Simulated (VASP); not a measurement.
A run of VASP 6.6.1 is set up as follows.

File INCAR:

```
  PREC = Accurate
  ENCUT = 520
  EDIFF = 1E-6
  ISMEAR = -1
  SIGMA = 0.05
  LREAL = Auto
  LASPH = True
  NELM = 120
  ALGO = Normal
  ISIF = 2
  LWAVE = False
  LCHARG = False
  GGA = PS
  NELECT = 256.0
  ISYM = 0
  NBANDS = 166
  GGA_COMPAT = False
```

File KPOINTS:

```
Automatic mesh
0
Gamma
  1 1 1
  0.25 0.25 0.25
```

POSCAR

```
Si32HC32
1.0
    8.7137060000      0.0000000000      0.0000000000
    0.0000000000      8.7137060000      0.0000000000
    0.0000000000      0.0000000000      8.7137060000
Si C H
32 32 1
Direct
    0.0004230000      0.0009320000      0.0005200000
    0.0009340000      0.0016420000      0.4998670000
    0.9994900000      0.5014480000      0.0008730000
    0.9997310000      0.5012440000      0.5000140000
    0.5009690000      0.9997020000      0.0011820000
    0.5007280000      0.9995950000      0.4996780000
    0.5000260000      0.5007220000      0.0009110000
    0.5043820000      0.5065560000      0.4887850000
    0.2498830000      0.2509610000      0.0008550000
    0.2502530000      0.2490810000      0.4983010000
    0.2500270000      0.7516180000      0.0007330000
    0.2498840000      0.7517690000      0.5000130000
    0.7514830000      0.2504230000      0.0008600000
    0.7509060000      0.2510100000      0.5000640000
    0.7504800000      0.7510510000      0.0001500000
    0.7514670000      0.7517300000      0.4995270000
    0.2501920000      0.0012740000      0.2503610000
    0.2500010000      0.9995960000      0.7503160000
    0.2500340000      0.5012260000      0.2487500000
    0.2418550000      0.5052070000      0.7541950000
    0.7509800000      0.0009870000      0.2500840000
    0.7514090000      0.9999820000      0.7506340000
    0.7513820000      0.5015300000      0.2491050000
    0.7516780000      0.5006100000      0.7496820000
    0.0009630000      0.2507750000      0.2507580000
    0.9997330000      0.2509170000      0.7503410000
    0.0004210000      0.7514170000      0.2500280000
    0.9994630000      0.7517890000      0.7505370000
    0.5007340000      0.2506130000      0.2487510000
    0.5045140000      0.2394270000      0.7556760000
    0.5009540000      0.7520720000      0.2487970000
    0.5000450000      0.7517870000      0.7498160000
    0.1257070000      0.1263590000      0.1257460000
    0.1276250000      0.1278730000      0.6261220000
    0.1253120000      0.6263920000      0.1251890000
    0.1240310000      0.6272040000      0.6247690000
    0.6259640000      0.1259090000      0.1251460000
    0.6262680000      0.1245770000      0.6245490000
    0.6255710000      0.6260380000      0.1248880000
    0.6251100000      0.6256520000      0.6242310000
    0.3754320000      0.3759390000      0.1251720000
    0.3786420000      0.3810380000      0.6299300000
    0.3755140000      0.8766390000      0.1257190000
    0.3754330000      0.8760540000      0.6250410000
    0.8761980000      0.3761670000      0.1259230000
    0.8757140000      0.3759450000      0.6250450000
    0.8756430000      0.8762030000      0.1252990000
    0.8761810000      0.8768240000      0.6252490000
    0.3769110000      0.1271590000      0.3762790000
    0.3743420000      0.1240060000      0.8767810000
    0.3743730000      0.6277120000      0.3731030000
    0.3750190000      0.6259400000      0.8750400000
    0.8758240000      0.1265560000      0.3756460000
    0.8758080000      0.1259960000      0.8753370000
    0.8758140000      0.6262320000      0.3750850000
    0.8751370000      0.6261030000      0.8752030000
    0.1276810000      0.3769980000      0.3770510000
    0.1240760000      0.3757040000      0.8762400000
    0.1256960000      0.8766670000      0.3754370000
    0.1253020000      0.8760640000      0.8755120000
    0.6262340000      0.3755120000      0.3737220000
    0.6250850000      0.3751080000      0.8747230000
    0.6259780000      0.8760280000      0.3749890000
    0.6255720000      0.8758030000      0.8751400000
    0.4674950000      0.4480030000      0.6985040000
```

Potentials or basis: VASP PAW PBE potentials, release 64 (Si, C, H).

Run with:

```sh
$ cat potpaw_PBE.64/Si/POTCAR potpaw_PBE.64/C/POTCAR potpaw_PBE.64/H/POTCAR > POTCAR
$ mpirun -np 1 vasp_std > vasp.out
```

Problem. Estimate the largest force.

Solution. 0.133 eV/Å.

Forces in eV/Å, atoms in the order of the input:
```
Si   0.032  0.033  0.034
Si   0.044  0.042  0.044
Si   0.034  0.041  0.037
Si   0.035  0.034  0.033
Si   0.045  0.036  0.033
Si   0.036  0.040  0.040
Si   0.031  0.026  0.031
Si   0.064  0.062 -0.006
Si   0.038  0.039  0.034
Si   0.035  0.034  0.035
Si   0.039  0.029  0.029
Si   0.038  0.037  0.037
Si   0.028  0.045  0.027
Si   0.034  0.037  0.038
Si   0.035  0.035  0.034
Si   0.027  0.029  0.043
Si   0.037  0.047  0.047
Si   0.037  0.038  0.039
Si   0.035  0.038  0.034
Si   0.005  0.062  0.065
Si   0.037  0.035  0.035
Si   0.039  0.034  0.040
Si   0.040  0.041  0.034
Si   0.035  0.030  0.031
Si   0.044  0.045  0.045
Si   0.036  0.036  0.036
Si   0.034  0.037  0.035
Si   0.032  0.041  0.044
Si   0.038  0.038  0.036
Si   0.061 -0.003  0.063
Si   0.048  0.036  0.033
Si   0.031  0.035  0.028
C   -0.033 -0.038 -0.032
C   -0.033 -0.028 -0.033
C   -0.040 -0.035 -0.035
C   -0.033 -0.023 -0.045
C   -0.039 -0.041 -0.033
C   -0.018 -0.039 -0.043
C   -0.036 -0.037 -0.042
C   -0.020 -0.016 -0.060
C   -0.045 -0.041 -0.033
C    0.055  0.017  0.009
C   -0.049 -0.033 -0.019
C   -0.046 -0.043 -0.032
C   -0.031 -0.044 -0.020
C   -0.043 -0.044 -0.034
C   -0.042 -0.039 -0.029
C   -0.037 -0.039 -0.031
C   -0.030 -0.032 -0.037
C   -0.062 -0.033 -0.024
C   -0.046 -0.020 -0.038
C   -0.061 -0.022 -0.027
C   -0.032 -0.030 -0.035
C   -0.036 -0.039 -0.043
C   -0.038 -0.037 -0.046
C   -0.048 -0.042 -0.044
C   -0.030 -0.033 -0.033
C   -0.027 -0.050 -0.032
C   -0.025 -0.035 -0.042
C   -0.039 -0.041 -0.047
C   -0.017 -0.048 -0.043
C   -0.019 -0.066 -0.023
C   -0.038 -0.037 -0.045
C   -0.036 -0.045 -0.041
H   -0.108 -0.052 -0.058
```

Caveat: the cell carries a net charge on a neutralising background, which shifts energy and pressure; the PAW data sets were made with another functional, which shifts forces and pressure a little.

The PBEsol single point behind this (65 atoms in its input) took 23 min of wall time on one MPI rank of virtual AMD Turin. The host was shared with other jobs, which can slow a run.
